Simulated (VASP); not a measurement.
The system is Ag2Cl3.

```
Ag Cl
1.0
     4.38451    0.00000    0.00000
    -2.19226    3.79710    0.00000
     0.00000    0.00000    6.82159
Ag Cl
2 3
Direct
  0.33333 0.66667 0.24500
  0.66667 0.33333 0.75500
  0.00000 0.00000 0.00000
  0.33333 0.66667 0.64500
  0.66667 0.33333 0.35500
```

```yaml
Program: VASP 6.6.1
Task: relaxation of cell and atoms
Functional: PBE
Potentials_or_basis: VASP PAW PBE potentials, release 64 (Ag_sv_GW, Cl)
Cutoff: 630 eV
k_mesh: 6 × 6 × 4
Occupations: gaussian, width 0.1 eV
Spin: no spin polarisation
```

At the start: pressure 0.7 GPa; volume 22.71 Å³/atom.

Task: How do energy, volume and symmetry change on relaxing?

Result: Over 8 steps the energy falls by 120.0 meV/atom and the volume is 24.39 Å³/atom (+7.4 %); space group P-3m1 (No. 164, to 0.1 Å) before and after.

Step by step:
```tsv
step	energy change (eV)	largest force (eV/Å)	pressure (GPa)	volume (Å³)
1	0.0000	0.6366	0.73	113.57
2	-0.0996	0.5027	-0.16	115.24
3	-0.2919	0.3068	-1.61	120.01
4	-0.3754	0.4602	-1.43	128.52
5	-0.4167	0.6425	2.25	120.15
6	-0.4339	0.5763	0.82	122.96
7	-0.5428	0.3788	0.38	122.53
8	-0.5999	0.0057	-0.15	121.96
```

Final structure:
```yaml
crystal:
  lattice:
    - [4.00838, 0.00000, 0.00000]
    - [-2.00419, 3.47136, 0.00000]
    - [0.00000, 0.00000, 8.76528]
  atoms:
    - { symbol: Ag, position: [0.33333, 0.66667, 0.18896] }
    - { symbol: Ag, position: [0.66667, 0.33333, 0.81104] }
    - { symbol: Cl, position: [0.00000, 0.00000, 0.00000] }
    - { symbol: Cl, position: [0.33333, 0.66667, 0.68316] }
    - { symbol: Cl, position: [0.66667, 0.33333, 0.31684] }
```

Caveat: a cell axis changed by over 15 % at a fixed basis, so the end point is rough; an odd number of electrons without spin polarisation forces a metal; a magnetic or distorted state may lie lower.

Timing: the PBE cell relaxation behind this (5 atoms in its input) needed 22 min of wall time on one MPI rank of AMD EPYC 7R43 (Zen 3). Command: `mpirun -np 1 vasp_std > vasp.out`. The host was shared with other jobs.
